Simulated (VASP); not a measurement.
Write the native input for VASP 6.6.1 that does the following.

* Task: single point
* Functional: PBE
* Potentials or basis: VASP PAW PBE potentials, release 64 (Pb_d, O)
* Cutoff: 600 eV
* k mesh: 4 × 4 × 4
* Occupations: fermi-dirac, width 0.02 eV
* Spin: no spin polarisation
* Dipole correction: no
* Further INCAR settings: ALGO = Normal; EDIFF = 1e-06; NBANDS = 17

The structure of PbO lies in POSCAR:

```
PbO
1.0
    3.1793716484      0.0000000000      0.0000000000
    0.0000000000      3.1793716484      0.0000000000
    0.0000000000      0.0000000000      3.1793716484
Pb O
1 1
Direct
    0.0000000000      0.0000000000      0.0000000000
    0.5000000000      0.5000000000      0.5000000000
```

The input as run:

INCAR

```
PREC     = Accurate       # precision mode
ENCUT    = 600            # plane-wave cutoff, eV
EDIFF    = 1E-6           # SCF threshold, eV
ISMEAR   = -1             # smearing method
SIGMA    = 0.02           # smearing width, eV
LREAL    = F              # projectors in reciprocal space
LASPH    = T              # aspherical terms in the spheres
NELM     = 120            # most SCF steps
ALGO     = Normal         # electronic algorithm
ISIF     = 2              # what is computed and relaxed
LWAVE    = F              # write WAVECAR
LCHARG   = F              # write CHGCAR
GGA      = PE             # functional
NBANDS   = 17             # bands
GGA_COMPAT= F
```

KPOINTS

```
regular mesh
0
Gamma
  4 4 4
```

Potentials or basis: VASP PAW PBE potentials, release 64 (Pb_d, O).

The run is started by

```sh
$ cat potpaw_PBE.64/Pb_d/POTCAR potpaw_PBE.64/O/POTCAR > POTCAR
$ mpirun -np 1 vasp_std > vasp.out
```

Results of the run:

* Pressure: 2.9 GPa
* Band gap on the k mesh: 0.66 eV (least direct gap 0.74 eV)

Caveat: the k points lie up to 0.49 Å⁻¹ apart; the structure was generated, so it needn't be the stable form of PbO; spin-orbit coupling is left out, which moves the levels of the heavy elements.

Run time: 6.3 s on 1 thread of Intel(R) Xeon(R) Processor (Emerald Rapids), with other jobs on the host, peak memory 0.16 GiB.
